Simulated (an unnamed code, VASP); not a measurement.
# Ga2Sb2CO: VASP beside the unnamed code

File INCAR:

```
SYSTEM = Ga2Sb2CO
PREC = Accurate
ENCUT = 520
EDIFF = 1E-6
ISMEAR = 0
SIGMA = 0.1
LREAL = .False.
LASPH = .True.
NELM = 100
ALGO = Normal
ISIF = 2
LWAVE = .False.
LCHARG = .False.
LDIPOL = .True.
IDIPOL = 3
DIPOL = 0.5 0.5 0.353
GGA = PE
IVDW = 12
NBANDS = 32
```

KPOINTS

```
regular mesh
0
Gamma
  6 6 1
  0 0 0
```

POSCAR

```
Ga2Sb2CO
1.0
    4.3343814621      0.0000000000      0.0000000000
   -2.1671907311      3.7536844559      0.0000000000
    0.0000000000      0.0000000000     23.3197422777
Sb Ga O C
2 2 1 1
Direct
    0.0000000000      0.0000000000      0.1715284823
    0.3333333333      0.6666666667      0.3301590654
    0.3333333333      0.6666666667      0.2094685204
    0.6666666667      0.3333333333      0.3632005095
    1.1111111111      1.2222222222      0.4961350833
    1.1111111111      1.2222222222      0.5454495220
```

Input for the unnamed code:

```yaml
crystal:
  lattice:
    - [4.3343814621, 0.0, 0.0]
    - [-2.1671907311, 3.7536844559, 0.0]
    - [0.0, 0.0, 23.3197422777]
  atoms:
    - { symbol: Sb, position: [0.0, 0.0, 0.1715284823] }
    - { symbol: Ga, position: [0.3333333333, 0.6666666667, 0.2094685204] }
    - { symbol: Sb, position: [0.3333333333, 0.6666666667, 0.3301590654] }
    - { symbol: Ga, position: [0.6666666667, 0.3333333333, 0.3632005095] }
    - { symbol: O, position: [1.1111111111, 1.2222222222, 0.4961350833] }
    - { symbol: C, position: [1.1111111111, 1.2222222222, 0.545449522] }
basis:
  ecutwfc: 420
kpoints:
  mp_grid: { grid: [6, 6, 1] }
hamiltonian:
  xc: pbe
  pseudopotentials: { kind: paw, paw: { folder: soft_1 } }
  dispersion: d3bj
scf:
  occupations: { method: gaussian, width: 0.1 }
output:
  forces: true
  eigenvalues: true
efield:
  axis: 3
  dipole_correction: true
  ramp_width: 0.04
```

Alike in both runs: task single point; functional PBE; dispersion D3(BJ); k mesh 6 × 6 × 1; occupations gaussian, width 0.1 eV; no spin polarisation.

```csv
,VASP,unnamed code
version,VASP 6.6.1,unnamed code
potentials or method,"VASP PAW PBE potentials, release 64 (Sb, Ga_d, O, C)","scalar-relativistic, plane waves, PAW"
plane-wave cutoff (eV),520,420
valence electrons in the cell,46,66
```

The unnamed code gave:

| Property | Result |
| --- | --- |
| gap on the k mesh at the Fermi level (eV) | 0.02 |
| least direct gap on the mesh (eV) | 0.16 |
| rms of the force components (eV/Å) | 0.494 |

Question: Estimate VASP's values.

Answer: gap on the k mesh at the Fermi level (eV): 0.03; least direct gap on the mesh (eV): 0.15; rms of the force components (eV/Å): 0.225.

One of these differences is far larger than is usual between the two programs; its cause wasn't traced. VASP's potentials hold 46 valence electrons a cell and the unnamed code's 66, so a difference there can come from the potentials and not from the codes.

Neither program's run includes spin-orbit coupling. Noted on VASP's run: the standard files for N, O and F lose accuracy on very short bonds.

Time and hardware:

- unnamed code: 21 s of wall time on 1 thread of an Arm Neoverse V2, started by `dft run input.yaml --threads 1 --pin off --max-ram 3072MiB --backend cpu --events-out ev --progress --plain --runs-dir out`.

Each run was timed once on a host shared with other jobs, which can slow it. A time includes anything else that the run computed. The unnamed code was a development build. These times show the scale of the cost.
